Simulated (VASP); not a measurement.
# Nb3Sn (Pm-3n) in VASP: single point with LDA

Aim: the single point of Nb3Sn with LDA.

Program: VASP 6.6.1. These are calculated values, not measurements. Logs are shortened: lines on timing, memory, paths and dates and some standing lists are left out, and cuts for length are marked.

## 1. The cell of the first run

The structure is cubic, space group Pm-3n (No. 223). The conventional cell has a = 5.282 Å, b = 5.282 Å, c = 5.282 Å, α = 90.00°, β = 90.00°, γ = 90.00°. Nb (site symmetry -4m2) has 10 Nb at 2.64 to 3.23 Å and 4 Sn at 2.95 Å within 3.5 Å. Sn (site symmetry m-3) has 12 Nb at 2.95 Å within 3.9 Å.

## 2. Single point, LDA

The input, INCAR:

```
SYSTEM = Nb3Sn
  ALGO = Normal
  EDIFF = 1E-6
  ENCUT = 500
  GGA_COMPAT = .FALSE.
  ISIF = 2
  ISMEAR = 0
  LASPH = .TRUE.
  LCHARG = .FALSE.
  LREAL = .FALSE.
  LWAVE = .FALSE.
  NBANDS = 63
  NELM = 120
  PREC = Accurate
  SIGMA = 0.1
```

The input, KPOINTS:

```
k-points
0
G
  4 4 4
  0 0 0
```

The input, POSCAR:

```
Nb3Sn
1.0
    5.2821000000      0.0000000000      0.0000000000
    0.0000000000      5.2821000000      0.0000000000
    0.0000000000      0.0000000000      5.2821000000
Nb Sn
6 2
Direct
    0.2500000000      0.0000000000      0.5000000000
    0.5000000000      0.7500000000      0.0000000000
    0.7500000000      0.0000000000      0.5000000000
    0.5000000000      0.2500000000      0.0000000000
    0.0000000000      0.5000000000      0.7500000000
    0.0000000000      0.5000000000      0.2500000000
    0.0000000000      0.0000000000      0.0000000000
    0.5000000000      0.5000000000      0.5000000000
```

Potentials or basis: VASP PAW LDA potentials, release 64 (Nb_sv, Sn_d).

The run is started by

```bash
> cat potpaw_LDA.64/Nb_sv/POTCAR potpaw_LDA.64/Sn_d/POTCAR > POTCAR
> mpirun -np 1 vasp_std > vasp.out
```

OUTCAR:

```text
SYSTEM = Nb3Sn
   EDIFF = 1E-6
   ENCUT = 500
   ISIF = 2
   ISMEAR = 0
   LASPH = .TRUE.
   LREAL = .FALSE.
   NELM = 120
   PREC = Accurate

 ion  position               nearest neighbor table
   1  0.250  0.000  0.500-   3 2.64   3 2.64   8 2.95   7 2.95   8 2.95   7 2.95
   2  0.500  0.750  0.000-   4 2.64   4 2.64   8 2.95   8 2.95   7 2.95   7 2.95
   3  0.750  0.000  0.500-   1 2.64   1 2.64   8 2.95   7 2.95   8 2.95   7 2.95
   4  0.500  0.250  0.000-   2 2.64   2 2.64   8 2.95   8 2.95   7 2.95   7 2.95
   5  0.000  0.500  0.750-   6 2.64   6 2.64   8 2.95   7 2.95   7 2.95   8 2.95
   6  0.000  0.500  0.250-   5 2.64   5 2.64   8 2.95   7 2.95   7 2.95   8 2.95
   7  0.000  0.000  0.000-   1 2.95   2 2.95   3 2.95   4 2.95   5 2.95   6 2.95   1 2.95   3 2.95
                             5 2.95   6 2.95   2 2.95   4 2.95
   8  0.500  0.500  0.500-   1 2.95   2 2.95   3 2.95   4 2.95   5 2.95   6 2.95   2 2.95   4 2.95
                             1 2.95   3 2.95   5 2.95   6 2.95

  LATTYP: Found a simple cubic cell.
 ALAT       =     5.2821000000

  Lattice vectors:

 A1 = (   5.2821000000,   0.0000000000,   0.0000000000)
 A2 = (   0.0000000000,   5.2821000000,   0.0000000000)
 A3 = (   0.0000000000,   0.0000000000,   5.2821000000)

Analysis of symmetry for initial positions (statically):
=====================================================================
 Subroutine PRICEL returns:
 Original cell was already a primitive cell.

 Routine SETGRP: Setting up the symmetry group for a
 simple cubic supercell.

 Subroutine GETGRP returns: Found 48 space group operations
 (whereof 24 operations were pure point group operations)
 out of a pool of 48 trial point group operations.

The static configuration has the point symmetry T_h .
 The point group associated with its full space group is O_h .

Analysis of symmetry for dynamics (positions and initial velocities):
=====================================================================
 Subroutine PRICEL returns:
 Original cell was already a primitive cell.

 Routine SETGRP: Setting up the symmetry group for a
 simple cubic supercell.

 Subroutine GETGRP returns: Found 48 space group operations
 (whereof 24 operations were pure point group operations)
 out of a pool of 48 trial point group operations.

The dynamic configuration has the point symmetry T_h .
 The point group associated with its full space group is O_h .

 Subroutine INISYM returns: Found 48 space group operations
 (whereof 24 operations are pure point group operations),
 and found     1 'primitive' translations

[... 101 lines left out ...]
   PSTRESS=    0.0 pullay stress
   NELECT =     106.0000    total number of electrons
   NUPDOWN=      -1.0000    fix difference up-down
   EMIN   =  10.00;   EMAX   =-10.00  energy-range for DOS
   EFERMI =   0.00;   METHOD = LEGACY
   ISMEAR =     0;   SIGMA  =   0.10  broadening in eV -4-tet -1-fermi 0-gaus
   EFERMI_NEDOS =   21; number of points for ismear=-14 and -15
   IALGO  =     38    algorithm
   IMIX   =      4    mixing-type and parameters
     AMIX     =   0.40;   BMIX     =  1.00
     AMIX_MAG =   1.60;   BMIX_MAG =  1.00
  volume/ion in A,a.u.               =      18.42       124.32
  Fermi-wavevector in a.u.,A,eV,Ry     =   1.466798  2.771845 29.272866  2.151495
  Thomas-Fermi vector in A             =   2.582492
   LORBIT       =      0    0 simple, 1 ext, 2 COOP (PROOUT), +10 PAW based schemes
   GGA     = CA    functional components
   LHFCALC =     F    Hartree Fock is set to
   AEXX    =    0.0000 exact exchange contribution
   IVDW    =     0    specifies the selected vdW correction
   LEPSILON=     F    determine dielectric tensor
   LRPA    =     F    only Hartree local field effects (RPA)
 non-spin polarized calculation
 Gauss-broadening in eV      SIGMA  =   0.10
  energy-cutoff  :      500.00
  volume of cell :      147.37
 maximum number of plane-waves:      3771
 NGX is ok and might be reduce to    40

 number of electron     106.0000022 magnetization

 Free energy of the ion-electron system (eV)
  ---------------------------------------------------
  ext. energy  EPLUGINS =         0.00000000
  ---------------------------------------------------
  free energy    TOTEN  =       -78.19492715 eV

  energy without entropy =      -78.12855320  energy(sigma->0) =      -78.16174017

 E-fermi :  11.2709     XC(G=0): -12.5906

 val. band max:       11.2622822888   @ k =   0.5000   0.2500   0.2500
 cond. band min:      11.3306415889   @ k =   0.5000   0.5000   0.0000
 fundamental gap:      0.0683593001
 Fermi energy:        11.2709342908

 k-point     1 :       0.0000    0.0000    0.0000
  band No.  band energies     occupation
      1     -43.0307      2.00000
      2     -42.9558      2.00000
      3     -42.9558      2.00000
      4     -42.7280      2.00000
      5     -42.7280      2.00000
      6     -42.7280      2.00000
[... 649 lines left out ...]
     62      13.7344      0.00000
     63      13.7536      0.00000

------------------------ aborting loop because EDIFF is reached ----------------------------------------

  FORCE on cell =-STRESS in cart. coord.  units (eV):
  Direction    XX          YY          ZZ          XY          YZ          ZX
  --------------------------------------------------------------------------------------
  -------------------------------------------------------------------------------------
  Total       -5.8785254     -5.8785254     -5.8785254      0.0000000     -0.0000000     -0.0000000
  in kB      -63.9085737    -63.9085737    -63.9085737      0.0000000     -0.0000000     -0.0000000
  external PRESSURE =     -63.9085737 kB  Pullay stress =       0.0000000 kB

 VOLUME and BASIS-vectors are now :
 -----------------------------------------------------------------------------
  energy-cutoff  :      500.00
  volume of cell :      147.37
      direct lattice vectors                 reciprocal lattice vectors
     5.282100000  0.000000000  0.000000000     0.189318642  0.000000000  0.000000000
     0.000000000  5.282100000  0.000000000     0.000000000  0.189318642  0.000000000
     0.000000000  0.000000000  5.282100000     0.000000000  0.000000000  0.189318642

 POSITION                                       TOTAL-FORCE (eV/Angst)
 -----------------------------------------------------------------------------------
      1.32052      0.00000      2.64105         0.000000      0.000000     -0.000000
      2.64105      3.96157      0.00000        -0.000000      0.000000     -0.000000
      3.96157      0.00000      2.64105        -0.000000     -0.000000      0.000000
      2.64105      1.32052      0.00000         0.000000     -0.000000      0.000000
      0.00000      2.64105      3.96157        -0.000000     -0.000000     -0.000000
      0.00000      2.64105      1.32052         0.000000     -0.000000     -0.000000
      0.00000      0.00000      0.00000        -0.000000      0.000000     -0.000000
      2.64105      2.64105      2.64105        -0.000000      0.000000     -0.000000
 -----------------------------------------------------------------------------------
    total drift:                                0.000000     -0.000000      0.000000

  FREE ENERGIE OF THE ION-ELECTRON SYSTEM (eV)
  ---------------------------------------------------
  free  energy   TOTEN  =       -78.1949271489 eV

  energy  without entropy=      -78.1285531983  energy(sigma->0) =      -78.16174017
```

stdout:

```text
POSCAR found type information on POSCAR NbSn
 POSCAR found :  2 types and       8 ions
 scaLAPACK will be used
 LDA part: xc-table for (Slater(with rela. corr.)+CA(PZ))
 , standard interpolation
 POSCAR, INCAR and KPOINTS ok, starting setup
 FFT: planning ... GRIDC
 FFT: planning ... GRID_SOFT
 FFT: planning ... GRID
 WAVECAR not read
 entering main loop
```

Wall time 1.9 min (1 thread of Intel Xeon (Emerald Rapids), shared host); peak memory 0.23 GiB.

Results:

```yaml
Free_energy: -78.1949 eV
Pressure: -6.4 GPa
Band_gap_on_the_k_mesh: zero (bands 53 and 54 overlap by 0.58 eV)
```

Caveat: the cell stands under tension; spin-orbit coupling is left out, which moves the levels of the heavy elements.

The gap in the log of VASP goes by the Fermi energy; the results here count the filled bands.